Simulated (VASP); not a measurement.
Set up this calculation in VASP 6.6.1, as the native input.

| Property | Result |
| --- | --- |
| Task | single point |
| Functional | PBE |
| Dispersion | D3(BJ) |
| Potentials or basis | VASP PAW PBE potentials, release 64 (Pt, Se) |
| Cutoff | 400 eV |
| k mesh | 9 × 9 × 1 |
| Occupations | gaussian, width 0.05 eV |
| Spin | no spin polarisation |
| Dipole correction | yes |
| Further INCAR settings | ALGO = Normal; EDIFF = 1e-06; NBANDS = 31; NELMDL = -8 |

The structure of PtSe2 lies in POSCAR:

```
PtSe2
1.0
    3.7062873805      0.0000000000      0.0000000000
   -1.8531436902      3.2097390252      0.0000000000
    0.0000000000      0.0000000000     22.7998505344
Pt Se
2 4
Direct
    0.0000000000      0.0000000000      0.2554824921
    1.0000000000      1.0000000000      0.5739023544
    0.3333333333      0.6666666667      0.3135952693
    0.6666666667      0.3333333333      0.1973697149
    0.6666666667      0.3333333333      0.6320151315
    0.3333333333      0.6666666667      0.5157895772
```

These files were run (other wordings do the same):

INCAR

```
ALGO = Normal
DIPOL = 0.5 0.5 0.415
EDIFF = 1E-6
ENCUT = 400
GGA = PE
GGA_COMPAT = False
IDIPOL = 3
ISIF = 2
ISMEAR = 0
IVDW = 12
LASPH = True
LCHARG = False
LDIPOL = True
LREAL = False
LWAVE = False
NBANDS = 31
NELM = 120
NELMDL = -8
PREC = Accurate
SIGMA = 0.05
```

KPOINTS

```
k-points
0
Gamma
  9 9 1
```

Potentials or basis: VASP PAW PBE potentials, release 64 (Pt, Se).

Run with:

```sh
$ cat potpaw_PBE.64/Pt/POTCAR potpaw_PBE.64/Se/POTCAR > POTCAR
$ mpirun -np 1 vasp_std > vasp.out
```

Results of the run:

| Item | Value |
| --- | --- |
| Largest force | 0.055 eV/Å |
| Band gap on the k mesh | 1.28 eV (least direct gap 1.43 eV) |
| Dispersion energy per atom | -0.320 eV |

Caveat: spin-orbit coupling is left out, which moves the levels of the heavy elements.

Run time: 89 s on 1 thread of Intel Xeon 8481C, with other jobs on the host, peak memory 0.3 GiB.
